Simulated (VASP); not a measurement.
# BN in VASP: further runs

Aim: see how the results for BN move with the level of theory and the settings. Levels: revPBE, BLYP, r2SCAN. Tasks: single point.

All numbers are computed with VASP 6.6.1; they aren't measurements. Logs are shortened: lines on timing, memory, paths and dates and some standing lists are left out, and cuts for length are marked.

## (1) The cell of the first run

The cell holds a slab with vacuum, 8 atoms: a = 2.504 Å, b = 2.504 Å, c = 24.992 Å, α = 90.00°, β = 90.00°, γ = 120.00°.

## (2) Single point, revPBE

The input, INCAR:

```
ALGO = Normal
DIPOL = 0.5 0.5 0.500
EDIFF = 1E-6
ENCUT = 520
GGA = RE
IDIPOL = 3
ISIF = 2
ISMEAR = -1
LASPH = True
LCHARG = True
LDIPOL = True
LELF = True
LREAL = False
LVACPOTAV = True
LVHAR = True
LWAVE = False
NBANDS = 26
NELM = 80
PREC = Accurate
SIGMA = 0.05
```

The input, KPOINTS:

```
k-points
0
Gamma
  12 12 1
```

The input, POSCAR:

```
BN
1.0
    2.5039917043      0.0000000000      0.0000000000
   -1.2519958521      2.1685204268      0.0000000000
    0.0000000000      0.0000000000     24.9918000000
B N
4 4
Direct
    0.6666666667      0.3333333334      0.3000984323
    0.3333333333      0.6666666666      0.4333661441
    0.6666666667      0.3333333334      0.5666338559
    0.3333333333      0.6666666666      0.6999015677
    0.3333333333      0.6666666666      0.3000984323
    0.6666666667      0.3333333334      0.4333661441
    0.3333333333      0.6666666666      0.5666338559
    0.6666666667      0.3333333334      0.6999015677
```

Potentials or basis: VASP PAW PBE potentials, release 64 (B, N).

Started as:

```bash
$ cat potpaw_PBE.64/B/POTCAR potpaw_PBE.64/N/POTCAR > POTCAR
$ mpirun -np 1 vasp_std > vasp.out
```

OUTCAR:

```text
EDIFF = 1E-6
   ENCUT = 520
   GGA = RE
   ISIF = 2
   ISMEAR = -1
   LASPH = True
   LREAL = False
   NELM = 80
   PREC = Accurate

 ion  position               nearest neighbor table
   1  0.667  0.333  0.300-   5 1.45   5 1.45   5 1.45
   2  0.333  0.667  0.433-   6 1.45   6 1.45   6 1.45
   3  0.667  0.333  0.567-   7 1.45   7 1.45   7 1.45
   4  0.333  0.667  0.700-   8 1.45   8 1.45   8 1.45
   5  0.333  0.667  0.300-   1 1.45   1 1.45   1 1.45
   6  0.667  0.333  0.433-   2 1.45   2 1.45   2 1.45
   7  0.333  0.667  0.567-   3 1.45   3 1.45   3 1.45
   8  0.667  0.333  0.700-   4 1.45   4 1.45   4 1.45

  LATTYP: Found a hexagonal cell.
 ALAT       =     2.5039917043
 C/A-ratio  =     9.9807838649

  Lattice vectors:

 A1 = (   2.5039917043,   0.0000000000,   0.0000000000)
 A2 = (  -1.2519958521,   2.1685204268,   0.0000000000)
 A3 = (   0.0000000000,   0.0000000000,  24.9918000000)

Analysis of symmetry for initial positions (statically):
=====================================================================
 Subroutine PRICEL returns:
 Original cell was already a primitive cell.

 Routine SETGRP: Setting up the symmetry group for a
 hexagonal supercell.

 Subroutine GETGRP returns: Found 12 space group operations
 (whereof 12 operations were pure point group operations)
 out of a pool of 24 trial point group operations.

The static configuration has the point symmetry D_3d.

Analysis of symmetry for dynamics (positions and initial velocities):
=====================================================================
 Subroutine PRICEL returns:
 Original cell was already a primitive cell.

 Routine SETGRP: Setting up the symmetry group for a
 hexagonal supercell.

 Subroutine GETGRP returns: Found 12 space group operations
 (whereof 12 operations were pure point group operations)
 out of a pool of 24 trial point group operations.

The dynamic configuration has the point symmetry D_3d.

 Subroutine INISYM returns: Found 12 space group operations
 (whereof 12 operations are pure point group operations),
 and found     1 'primitive' translations

----------------------------------------------------------------------------------------

                                     Primitive cell

  volume of cell :     135.7044

  direct lattice vectors                    reciprocal lattice vectors
     2.503991704  0.000000000  0.000000000     0.399362345  0.230571958  0.000000000
    -1.251995852  2.168520427  0.000000000     0.000000000  0.461143915  0.000000000
     0.000000000  0.000000000 24.991800000     0.000000000  0.000000000  0.040013124

  length of vectors
     2.503991704  2.503991704 24.991800000     0.461143915  0.461143915  0.040013124

  position of ions in fractional coordinates (direct lattice)
     0.666666667  0.333333333  0.300098432
     0.333333333  0.666666667  0.433366144
     0.666666667  0.333333333  0.566633856
     0.333333333  0.666666667  0.699901568
     0.333333333  0.666666667  0.300098432
     0.666666667  0.333333333  0.433366144
     0.333333333  0.666666667  0.566633856
     0.666666667  0.333333333  0.699901568

  ion indices of the primitive-cell ions
   primitive index   ion index
                 1           1
                 2           2
                 3           3
                 4           4
                 5           5
                 6           6
                 7           7
                 8           8

----------------------------------------------------------------------------------------

 KPOINTS: k-points

Automatic generation of k-mesh.
 Grid dimensions read from file:
 generate k-points for:   12   12    1

 Generating k-lattice:

  Cartesian coordinates                     Fractional coordinates (reciprocal lattice)
     0.033280195  0.019214330  0.000000000     0.083333333  0.000000000  0.000000000
     0.000000000  0.038428660  0.000000000     0.000000000  0.083333333  0.000000000
     0.000000000  0.000000000  0.040013124     0.000000000  0.000000000  1.000000000

  Length of vectors
     0.038428660  0.038428660  0.040013124

  Shift w.r.t. Gamma in fractional coordinates (k-lattice)
     0.000000000  0.000000000  0.000000000

 Subroutine IBZKPT returns following result:
 ===========================================

 Found     19 irreducible k-points:

 Following reciprocal coordinates:
            Coordinates               Weight
  0.000000  0.000000  0.000000      1.000000
  0.083333  0.000000  0.000000      6.000000
  0.166667  0.000000  0.000000      6.000000
  0.250000  0.000000  0.000000      6.000000
  0.333333  0.000000  0.000000      6.000000
  0.416667  0.000000  0.000000      6.000000
[... 11 lines left out ...]
  0.333333  0.250000  0.000000     12.000000
  0.333333  0.333333  0.000000      2.000000
   k-points           NKPTS =     19   k-points in BZ     NKDIM =     19   number of bands    NBANDS=     26
   number of dos      NEDOS =    301   number of ions     NIONS =      8
   total plane-waves  NPLWV =  76800
   dimension x,y,z NGX =    20 NGY =   20 NGZ =  192
   dimension x,y,z NGXF=    40 NGYF=   40 NGZF=  384
   ions per type =               4   4
   NGX,Y,Z   is equivalent  to a cutoff of  13.28, 13.28, 12.77 a.u.
   NGXF,Y,Z  is equivalent  to a cutoff of  26.56, 26.56, 25.54 a.u.
 SYSTEM =  unknown system
   PREC   = accura    normal or accurate (medium, high low for compatibility)
   ISTART =      0    job   : 0-new  1-cont  2-samecut
   ICHARG =      2    charge: 1-file 2-atom 10-const
   ISPIN  =      1    spin polarized calculation?
   LNONCOLLINEAR =      F non collinear calculations
   LSORBIT =      F    spin-orbit coupling
   LASPH  =      T    aspherical Exc in radial PAW
   ENCUT  =  520.0 eV  38.22 Ry    6.18 a.u.   4.66  4.66 46.47*2*pi/ulx,y,z
   NELM   =     80;   NELMIN=  2; NELMDL= -5     # of ELM steps
   EDIFF  = 0.1E-05   stopping-criterion for ELM
   LREAL  =      F    real-space projection
   EDIFFG = 0.1E-04   stopping-criterion for IOM
   NSW    =      0    number of steps for IOM
   IBRION =     -1    ionic relax: 0-MD 1-quasi-New 2-CG
   NFREE  =      0    steps in history (QN), initial steepest desc. (CG)
   ISIF   =      2    stress and relaxation
   ISYM   =      2    0-nonsym 1-usesym 2-fastsym
   POTIM  = 0.5000    time-step for ionic-motion
   TEBEG  =    0.0;   TEEND  =   0.0 temperature during run
   PSTRESS=    0.0 pullay stress
   NELECT =      32.0000    total number of electrons
   NUPDOWN=      -1.0000    fix difference up-down
   EMIN   =  10.00;   EMAX   =-10.00  energy-range for DOS
   EFERMI =   0.00;   METHOD = LEGACY
   ISMEAR =    -1;   SIGMA  =   0.05  broadening in eV -4-tet -1-fermi 0-gaus
   EFERMI_NEDOS =   21; number of points for ismear=-14 and -15
   IALGO  =     38    algorithm
   IMIX   =      4    mixing-type and parameters
     AMIX     =   0.40;   BMIX     =  1.00
     AMIX_MAG =   1.60;   BMIX_MAG =  1.00
  volume/ion in A,a.u.               =      16.96       114.47
  Fermi-wavevector in a.u.,A,eV,Ry     =   1.011409  1.911286 13.918057  1.022948
  Thomas-Fermi vector in A             =   2.144457
   LORBIT       =      0    0 simple, 1 ext, 2 COOP (PROOUT), +10 PAW based schemes
   GGA     = RE    functional components
   LHFCALC =     F    Hartree Fock is set to
   AEXX    =    0.0000 exact exchange contribution
   IVDW    =     0    specifies the selected vdW correction
   LEPSILON=     F    determine dielectric tensor
   LRPA    =     F    only Hartree local field effects (RPA)
 non-spin polarized calculation
  energy-cutoff  :      520.00
  volume of cell :      135.70
 maximum number of plane-waves:      3693
 NGX is ok and might be reduce to    20

 number of electron      31.9999999 magnetization

 dipolmoment           0.000000      0.000000     -0.000000 electrons x Angstroem

 Free energy of the ion-electron system (eV)
  ---------------------------------------------------
  ext. energy  EPLUGINS =         0.00000000
  ---------------------------------------------------
  free energy    TOTEN  =       -67.92150743 eV

  energy without entropy =      -67.92150743  energy(sigma->0) =      -67.92150743

 E-fermi :  -0.3593     XC(G=0):  -5.6224

 val. band max:       -1.4301840837   @ k =   0.3333   0.3333   0.0000
 cond. band min:       2.9857533587   @ k =   0.5000   0.0000   0.0000
 fundamental gap:      4.4159374424
 Fermi energy:        -0.3592563817

 k-point     1 :       0.0000    0.0000    0.0000
  band No.  band energies     occupation
      1     -19.2622      2.00000
      2     -19.1845      2.00000
      3     -19.0965      2.00000
      4     -19.0342      2.00000
      5      -7.4260      2.00000
      6      -6.9611      2.00000
[... 18 lines left out ...]
     25       9.4696      0.00000
     26      10.2163      0.00000

 k-point     2 :       0.0833    0.0000    0.0000
  band No.  band energies     occupation
      1     -19.1266      2.00000
      2     -19.0500      2.00000
      3     -18.9633      2.00000
      4     -18.9020      2.00000
      5      -7.2413      2.00000
      6      -6.7804      2.00000
[... 18 lines left out ...]
     25       9.5834      0.00000
     26      10.0830      0.00000

 k-point     3 :       0.1667    0.0000    0.0000
  band No.  band energies     occupation
      1     -18.7270      2.00000
      2     -18.6537      2.00000
      3     -18.5711      2.00000
      4     -18.5133      2.00000
      5      -6.6952      2.00000
      6      -6.2485      2.00000
[... 427 lines left out ...]
 k-point    18 :       0.3333    0.2500    0.0000
  band No.  band energies     occupation
      1     -15.7012      2.00000
      2     -15.6777      2.00000
      3     -15.6540      2.00000
      4     -15.6459      2.00000
      5      -9.5791      2.00000
      6      -9.5498      2.00000
[... 18 lines left out ...]
     25      11.3080      0.00000
     26      12.0557      0.00000

 k-point    19 :       0.3333    0.3333    0.0000
  band No.  band energies     occupation
      1     -15.4858      2.00000
      2     -15.4858      2.00000
      3     -15.4669      2.00000
      4     -15.4669      2.00000
      5      -9.3779      2.00000
      6      -9.3313      2.00000
[... 18 lines left out ...]
     25      11.9852      0.00000
     26      12.2951      0.00000

------------------------ aborting loop because EDIFF is reached ----------------------------------------

  FORCE on cell =-STRESS in cart. coord.  units (eV):
  Direction    XX          YY          ZZ          XY          YZ          ZX
  --------------------------------------------------------------------------------------
  -------------------------------------------------------------------------------------
  Total        3.3655631      3.3655631      1.4222162      0.0000000      0.0000000      0.0000000
  in kB       39.7351067     39.7351067     16.7912208      0.0000000      0.0000000      0.0000000
  external PRESSURE =      32.0871448 kB  Pullay stress =       0.0000000 kB

 VOLUME and BASIS-vectors are now :
 -----------------------------------------------------------------------------
  energy-cutoff  :      520.00
  volume of cell :      135.70
      direct lattice vectors                 reciprocal lattice vectors
     2.503991704  0.000000000  0.000000000     0.399362345  0.230571958  0.000000000
    -1.251995852  2.168520427  0.000000000     0.000000000  0.461143915  0.000000000
     0.000000000  0.000000000 24.991800000     0.000000000  0.000000000  0.040013124

 POSITION                                       TOTAL-FORCE (eV/Angst)
 -----------------------------------------------------------------------------------
      1.25200      0.72284      7.50000        -0.000000      0.000000     -0.062719
      0.00000      1.44568     10.83060         0.000000     -0.000000     -0.000104
      1.25200      0.72284     14.16120         0.000000      0.000000      0.000104
      0.00000      1.44568     17.49180         0.000000     -0.000000      0.062719
      0.00000      1.44568      7.50000         0.000000     -0.000000     -0.087686
      1.25200      0.72284     10.83060        -0.000000     -0.000000      0.000024
      0.00000      1.44568     14.16120        -0.000000      0.000000     -0.000024
      1.25200      0.72284     17.49180        -0.000000      0.000000      0.087686
 -----------------------------------------------------------------------------------
    total drift:                                0.000000      0.000000      0.000000

  FREE ENERGIE OF THE ION-ELECTRON SYSTEM (eV)
  ---------------------------------------------------
  free  energy   TOTEN  =       -67.9215074297 eV

  energy  without entropy=      -67.9215074296  energy(sigma->0) =      -67.92150743

 vacuum level on the upper side and lower side of the slab         4.312         4.312
```

It took 60 s on 1 thread of Intel Xeon 6975P-C (Granite Rapids), shared host; peak memory 0.26 GiB.

Results:

| Quantity | Value |
| --- | --- |
| Free energy | -67.9215 eV |
| Largest force | 0.088 eV/Å |
| Band gap on the k mesh | 4.42 eV (least direct gap 4.73 eV) |

Forces in eV/Å, atoms in the order of the input:
```
B    0.000  0.000 -0.063
B    0.000  0.000  0.000
B    0.000  0.000  0.000
B    0.000  0.000  0.063
N    0.000  0.000 -0.088
N    0.000  0.000  0.000
N    0.000  0.000  0.000
N    0.000  0.000  0.088
```

Caveat: the PAW data sets were made with another functional, which shifts forces and pressure a little.

## (3) Single point, BLYP

The input, INCAR:

```
  PREC = Accurate
  ENCUT = 520
  EDIFF = 1E-7
  ISMEAR = -1
  SIGMA = 0.05
  LREAL = F
  LASPH = T
  NELM = 80
  ALGO = Normal
  ISIF = 2
  LWAVE = F
  LCHARG = F
  LDIPOL = T
  IDIPOL = 3
  DIPOL = 0.5 0.5 0.500
  GGA = B5
  ALDAX = 1.0
  AGGAX = 1.0
  AGGAC = 1.0
  ALDAC = 0.0
  NBANDS = 26
```

The input, KPOINTS:

```
Automatic mesh
0
Gamma
  12 12 1
```

POSCAR is that of step 2.

Potentials or basis: VASP PAW PBE potentials, release 64 (B, N).

Started as:

```bash
$ cat potpaw_PBE.64/B/POTCAR potpaw_PBE.64/N/POTCAR > POTCAR
$ mpirun -np 1 vasp_std > vasp.out
```

It took 2.3 min on 1 thread of Intel Xeon 6975P-C (Granite Rapids), shared host; peak memory 0.26 GiB.

Results (log left out):

```yaml
Free_energy: -67.3408 eV
Largest_force: 0.083 eV/Å
Band_gap_on_the_k_mesh: 4.40 eV (least direct gap 4.73 eV)
```

Forces on the atoms (eV/Å):
```
B    0.000  0.000 -0.083
B    0.000  0.000 -0.001
B    0.000  0.000  0.001
B    0.000  0.000  0.083
N    0.000  0.000 -0.073
N    0.000  0.000  0.000
N    0.000  0.000  0.000
N    0.000  0.000  0.073
```

Levels at points of the mesh, in eV from the valence-band top:
```
           k point  band 12  band 13  band 14  band 15  band 16  band 17  band 18  band 19  band 20  band 21
(0.00, 0.00, 0.00)    -1.43    -1.41    -1.41    -1.41    -1.41     4.80     4.97     5.81     6.49     6.93
(0.50, 0.00, 0.00)    -4.15    -1.33    -1.05    -0.74    -0.52     4.40     4.64     5.04     5.47     9.73
```

Caveat: the PAW data sets were made with another functional, which shifts forces and pressure a little.

## (4) Single point, r2SCAN

POSCAR is that of step 3.

The input, INCAR.step1:

```
PREC = Accurate
ENCUT = 520
ISMEAR = -1
SIGMA = 0.05
LREAL = F
LASPH = T
NELM = 80
LDIPOL = T
IDIPOL = 3
DIPOL = 0.5 0.5 0.500
NBANDS = 26
GGA = PE
ALGO = Normal
EDIFF = 1E-4
LWAVE = T
LCHARG = F
```

The input, INCAR.step2:

```
PREC = Accurate
ENCUT = 520
EDIFF = 1E-6
ISMEAR = -1
SIGMA = 0.05
LREAL = F
LASPH = T
NELM = 80
ALGO = Normal
ISIF = 2
LWAVE = F
LCHARG = F
LDIPOL = T
IDIPOL = 3
DIPOL = 0.5 0.5 0.500
METAGGA = R2SCAN
LMIXTAU = T
NBANDS = 26
ISTART = 1
```

KPOINTS is that of step 3.

Potentials or basis: VASP PAW PBE potentials, release 64 (B, N).

Started as:

```bash
$ cat potpaw_PBE.64/B/POTCAR potpaw_PBE.64/N/POTCAR > POTCAR
$ cp INCAR.step1 INCAR
$ mpirun -np 1 vasp_std > vasp.out
$ cp INCAR.step2 INCAR
$ mpirun -np 1 vasp_std > vasp.out
```

OUTCAR:

```text
PREC = Accurate
   ENCUT = 520
   EDIFF = 1E-6
   ISMEAR = -1
   LREAL = F
   LASPH = T
   NELM = 80
   ISIF = 2
   METAGGA = R2SCAN
   ISTART = 1

 ion  position               nearest neighbor table
   1  0.667  0.333  0.300-   5 1.45   5 1.45   5 1.45
   2  0.333  0.667  0.433-   6 1.45   6 1.45   6 1.45
   3  0.667  0.333  0.567-   7 1.45   7 1.45   7 1.45
   4  0.333  0.667  0.700-   8 1.45   8 1.45   8 1.45
   5  0.333  0.667  0.300-   1 1.45   1 1.45   1 1.45
   6  0.667  0.333  0.433-   2 1.45   2 1.45   2 1.45
   7  0.333  0.667  0.567-   3 1.45   3 1.45   3 1.45
   8  0.667  0.333  0.700-   4 1.45   4 1.45   4 1.45
[... 762 lines left out ...]
  in kB       -3.8014877     -3.8014877      1.8507793     -0.0000000      0.0000000      0.0000000
  external PRESSURE =      -1.9173987 kB  Pullay stress =       0.0000000 kB

 VOLUME and BASIS-vectors are now :
 -----------------------------------------------------------------------------
  energy-cutoff  :      520.00
  volume of cell :      135.70
      direct lattice vectors                 reciprocal lattice vectors
     2.503991704  0.000000000  0.000000000     0.399362345  0.230571958  0.000000000
    -1.251995852  2.168520427  0.000000000     0.000000000  0.461143915  0.000000000
     0.000000000  0.000000000 24.991800000     0.000000000  0.000000000  0.040013124

 POSITION                                       TOTAL-FORCE (eV/Angst)
 -----------------------------------------------------------------------------------
      1.25200      0.72284      7.50000        -0.000000     -0.000000      0.015470
      0.00000      1.44568     10.83060         0.000000      0.000000      0.000242
      1.25200      0.72284     14.16120         0.000000      0.000000     -0.000242
      0.00000      1.44568     17.49180         0.000000      0.000000     -0.015470
      0.00000      1.44568      7.50000         0.000000      0.000000     -0.043364
      1.25200      0.72284     10.83060        -0.000000     -0.000000      0.000209
      0.00000      1.44568     14.16120        -0.000000      0.000000     -0.000209
      1.25200      0.72284     17.49180         0.000000     -0.000000      0.043364
 -----------------------------------------------------------------------------------
    total drift:                                0.000000      0.000000      0.000000

  FREE ENERGIE OF THE ION-ELECTRON SYSTEM (eV)
  ---------------------------------------------------
  free  energy   TOTEN  =       -77.1498108382 eV

  energy  without entropy=      -77.1498108381  energy(sigma->0) =      -77.14981084

 vacuum level on the upper side and lower side of the slab         4.291         4.291
```

OUTCAR.step1:

```text
PREC = Accurate
   ENCUT = 520
   ISMEAR = -1
   LREAL = F
   LASPH = T
   NELM = 80
   GGA = PE
   EDIFF = 1E-4

 ion  position               nearest neighbor table
[... 788 lines left out ...]
      0.00000      1.44568     14.16120         0.000000     -0.000000      0.001136
      1.25200      0.72284     17.49180        -0.000000      0.000000      0.066204
 -----------------------------------------------------------------------------------
    total drift:                               -0.000000      0.000000      0.000000

  FREE ENERGIE OF THE ION-ELECTRON SYSTEM (eV)
  ---------------------------------------------------
  free  energy   TOTEN  =       -70.3308893809 eV

  energy  without entropy=      -70.3308893808  energy(sigma->0) =      -70.33088938

 vacuum level on the upper side and lower side of the slab         3.518         3.518
```

It took 2.5 min on 1 thread of Intel Xeon 6975P-C (Granite Rapids), shared host; peak memory 0.3 GiB.

What came out:

```yaml
Free_energy: -77.1498 eV
Largest_force: 0.043 eV/Å
Band_gap_on_the_k_mesh: 4.94 eV (least direct gap 5.40 eV)
```

Forces in eV/Å, atoms in the order of the input:
```
B    0.000  0.000  0.015
B    0.000  0.000  0.000
B    0.000  0.000  0.000
B    0.000  0.000 -0.015
N    0.000  0.000 -0.043
N    0.000  0.000  0.000
N    0.000  0.000  0.000
N    0.000  0.000  0.043
```

Caveat: the PAW data sets were made with another functional, which shifts forces and pressure a little.

## (5) Summary

```tsv
level	gap on the mesh (eV)	largest force (eV/Å)
revPBE	4.42	0.09
BLYP	4.40	0.08
r2SCAN	4.94	0.04
```

Alike in all rows: task single point; potentials or basis VASP PAW PBE potentials, release 64 (B, N); no spin polarisation; cell as given; k mesh 12 × 12 × 1; cutoff (eV) 520; smearing fermi-dirac 0.05 eV.

On the cell as given the gap runs from 4.40 eV (BLYP) to 4.94 eV (r2SCAN).

Caveats: the PAW data sets were made with another functional, which shifts forces and pressure a little.

Absolute energies hang on the potentials; compare differences alone.
